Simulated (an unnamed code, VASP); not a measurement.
**One calculation of InP, two programs**

Contents of POSCAR:

```
InP
1.0
    0.0000000000      2.9537876348      2.8356361294
    2.9537876348      0.0000000000      2.8356361294
    2.9537876348      2.9537876348      0.0000000000
In P
1 1
Direct
    0.0000000000      0.0000000000      0.0000000000
    0.2500000000      0.2500000000      0.2500000000
```

INCAR.step1

```
SYSTEM = InP
PREC     = Accurate       ! precision mode
ENCUT    = 520            ! plane-wave cutoff, eV
ISMEAR   = -1             ! smearing method
SIGMA    = 0.02           ! smearing width, eV
LREAL    = .FALSE.        ! projectors in reciprocal space
LASPH    = .TRUE.         ! aspherical terms in the spheres
NELM     = 150            ! most SCF steps
MAGMOM   = 0 0 0 0 0 0    ! initial moments
LSORBIT  = .TRUE.         ! spin-orbit coupling
GGA_COMPAT= .FALSE.      
NBANDS   = 30             ! bands
GGA      = PE             ! functional
ALGO     = Normal         ! electronic algorithm
EDIFF    = 1E-4           ! SCF threshold, eV
LWAVE    = .TRUE.         ! write WAVECAR
LCHARG   = .FALSE.        ! write CHGCAR
```

INCAR.step2

```
SYSTEM = InP
PREC     = Accurate       ! precision mode
ENCUT    = 520            ! plane-wave cutoff, eV
EDIFF    = 1E-7           ! SCF threshold, eV
ISMEAR   = -1             ! smearing method
SIGMA    = 0.02           ! smearing width, eV
LREAL    = .FALSE.        ! projectors in reciprocal space
LASPH    = .TRUE.         ! aspherical terms in the spheres
NELM     = 150            ! most SCF steps
ALGO     = Normal         ! electronic algorithm
ISIF     = 2              ! what is computed and relaxed
LWAVE    = .FALSE.        ! write WAVECAR
LCHARG   = .FALSE.        ! write CHGCAR
MAGMOM   = 0 0 0 0 0 0    ! initial moments
LORBIT   = 11             ! projections on sites
LSORBIT  = .TRUE.         ! spin-orbit coupling
GGA_COMPAT= .FALSE.      
LORBMOM  = .TRUE.       
METAGGA  = R2SCAN         ! meta-GGA
LMIXTAU  = .TRUE.       
NBANDS   = 30             ! bands
ISTART   = 1
```

The input KPOINTS:

```
regular mesh
0
G
  8 8 8
  0 0 0
```

Input for the unnamed code:

```yaml
crystal:
  lattice:
    - [0.0, 2.9537876348, 2.8356361294]
    - [2.9537876348, 0.0, 2.8356361294]
    - [2.9537876348, 2.9537876348, 0.0]
  atoms:
    - { symbol: In, position: [0.0, 0.0, 0.0] }
    - { symbol: P, position: [0.25, 0.25, 0.25] }
kpoints:
  mp_grid: { grid: [8, 8, 8] }
  band_path:
    path:
      - [0.0, 0.0, 0.0]
      - [-0.5, -0.5, 0.0]
      - [-0.375, -0.375, 0.25]
      - [-0.375, 0.0, 0.375]
      - [0.0, 0.0, 0.5]
      - [-0.5, -0.25, 0.25]
    npoints: 1
hamiltonian:
  xc: r2scan
scf:
  occupations: { method: fermi_dirac, width: 0.02 }
  n_extra_bands: 8
magnetization:
  noncollinear: true
  spin_orbit: true
output:
  forces: true
  stress: true
  eigenvalues: true
```

Change from the starting cell: uniaxial_z strain -4.0%.

Alike in both runs: task single point; functional r2SCAN; k mesh 8 × 8 × 8; occupations fermi-dirac, width 0.02 eV; non-collinear spin, spin-orbit coupling.

|  | VASP | unnamed code |
| --- | --- | --- |
| version | VASP 6.6.1 | unnamed code |
| potentials or method | VASP PAW PBE potentials, release 64 (In_d, P) | plane waves, PAW |
| plane-wave cutoff (eV) | 520 | 500 |
| valence electrons in the cell | 18 | 18 |

VASP gave:

```
pressure (GPa)                                                : 2.8
traceless stress, the component that is largest in VASP (GPa) : 1.08
```

**Question.** What did the unnamed code give for the same quantities?

**Answer.** Pressure (GPa): 2.9; traceless stress, the component that is largest in VASP (GPa): 1.07.

VASP's potentials were made for PBE, not for r2SCAN.

Run times:

- unnamed code: 5.6 s of wall time on 1 NVIDIA H100 GPU, with 2 threads of an AMD EPYC 7R13 (Zen 3).

Each run was timed once on a shared host, so it is rough. A run may also have computed things that aren't shown. The unnamed code was a development build.
